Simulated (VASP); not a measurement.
**La: single point with PBEsol+U**

The system is La.

```
CELL_PARAMETERS angstrom
3.66126 0.00000 0.00000
-1.83063 3.17075 0.00000
0.00000 0.00000 10.30550
ATOMIC_POSITIONS crystal
La 0.00000 0.00000 0.00000
La 0.00000 0.00000 0.50000
La 0.33333 0.66667 0.25000
La 0.66667 0.33333 0.75000
```

```
Program             : VASP 6.6.1
Task                : single point
Functional          : PBEsol
Potentials or basis : VASP PAW PBE potentials, release 64 (La)
Cutoff              : 500 eV
k mesh              : 12 × 12 × 4
Occupations         : gaussian, width 0.15 eV
Spin                : no spin polarisation
Hubbard terms       : La f U = 8.0 eV
```

* Pressure: 9.4 GPa
* Band gap on the k mesh: zero (bands 22 and 23 overlap by 1.06 eV)

Stress tensor (GPa, compression positive):
```
 6.27  0.00  0.00
 0.00  6.27  0.00
 0.00  0.00 15.70
```

Levels at points of the mesh, in eV from the Fermi level:
| k point | band 20 | band 21 | band 22 | band 23 | band 24 | band 25 |
| --- | --- | --- | --- | --- | --- | --- |
| (0.00, 0.00, 0.00) | -1.64 | 0.47 | 0.47 | 0.49 | 0.49 | 1.55 |
| (0.50, 0.00, 0.00) | -1.22 | -0.55 | 0.11 | 0.26 | 0.34 | 1.36 |
| (0.00, 0.00, 0.50) | -2.20 | 0.81 | 0.81 | 0.81 | 0.81 | 0.98 |
| (0.50, 0.00, 0.50) | -1.54 | -1.19 | -1.19 | 0.91 | 0.91 | 1.62 |

Eigenvalues of the final occupation matrices:
| site | spin | trace | eigenvalues |
| --- | --- | --- | --- |
| site 1 f | 1 | 0.02 | 0.00 0.00 0.00 0.00 0.00 0.00 0.01 |
| site 1 f | 2 | 0.02 | 0.00 0.00 0.00 0.00 0.00 0.00 0.01 |
| site 2 f | 1 | 0.02 | 0.00 0.00 0.00 0.00 0.00 0.00 0.01 |
| site 2 f | 2 | 0.02 | 0.00 0.00 0.00 0.00 0.00 0.00 0.01 |
| site 3 f | 1 | 0.02 | 0.00 0.00 0.00 0.00 0.00 0.00 0.00 |
| site 3 f | 2 | 0.02 | 0.00 0.00 0.00 0.00 0.00 0.00 0.00 |
| site 4 f | 1 | 0.02 | 0.00 0.00 0.00 0.00 0.00 0.00 0.00 |
| site 4 f | 2 | 0.02 | 0.00 0.00 0.00 0.00 0.00 0.00 0.00 |

It took 4.3 min on 1 thread of Intel Xeon 8481C (shared host), peak memory 0.35 GiB.

Caveat: the stress differs along the axes, from 6 to 16 GPa; the PAW data sets were made with another functional, which shifts forces and pressure a little; spin-orbit coupling is left out, which moves the levels of the heavy elements; U without spin polarisation on a metal has little footing; the U is typed as a test and isn't derived for this compound.
